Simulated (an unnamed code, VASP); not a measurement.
## BaPtPbSe3: VASP beside the unnamed code

```
CELL_PARAMETERS angstrom
6.87684 0.00000 0.00000
-3.43842 5.95552 0.00000
0.00000 0.00000 4.03981
ATOMIC_POSITIONS crystal
Ba 0.00000 0.00000 0.00000
Pt 0.66667 0.33333 0.00000
Pb 0.33333 0.66667 0.00000
Se 0.96766 0.48383 0.50000
Se 0.51617 0.48383 0.50000
Se 0.51617 0.03234 0.50000
```

Change from the starting cell: species swapped into the YSiBRh3 type (P-6m2, No. 187).

Alike in both runs: functional PBE; k mesh 2 × 2 × 3; occupations gaussian, width 0.15 eV; no spin polarisation.

The unnamed code relaxed the structure, and its values are those at the end. VASP's run is a single point on that final structure, the one shown.

|  | VASP | unnamed code |
| --- | --- | --- |
| version | VASP 6.6.1 | unnamed code |
| potentials or method | VASP PAW PBE potentials, release 64 (Ba_sv, Pt, Pb_d, Se) | scalar-relativistic, plane waves, PAW |
| plane-wave cutoff (eV) | 500 | 420 |
| valence electrons in the cell | 52 | 90 |

```tsv
	VASP	unnamed code	unnamed code less VASP
gap on the k mesh at the Fermi level (eV)	none	none	-
pressure (GPa)	0.0	-0.1	-0.12
rms of the force components (eV/Å)	0.033	0.032	-0.0006
```

A gap of «none» marks a metal or a gap that the smearing closes. VASP's potentials hold 52 valence electrons a cell and the unnamed code's 90, so a difference there can come from the potentials and not from the codes.

The k mesh is coarse, so the values compare programs but aren't converged. Spin-orbit coupling is off throughout.

Cost of the runs:

|  | VASP | unnamed code |
| --- | --- | --- |
| wall time | not given | 31 s |
| run on | 1 core | 1 thread |
| processor | Intel Xeon 8259CL | AMD EPYC 7R43 (Zen 3) |
| launch command | `mpirun -np 1 vasp_std > vasp.out` | `dft run input.yaml --threads 1 --pin off --max-ram 2560MiB --backend cpu --events-out ev --progress --plain --runs-dir out` |

Each run was timed once on a host shared with other jobs, which can slow it. The unnamed code's time covers its whole relaxation, of 5 steps. The unnamed code was a development build.
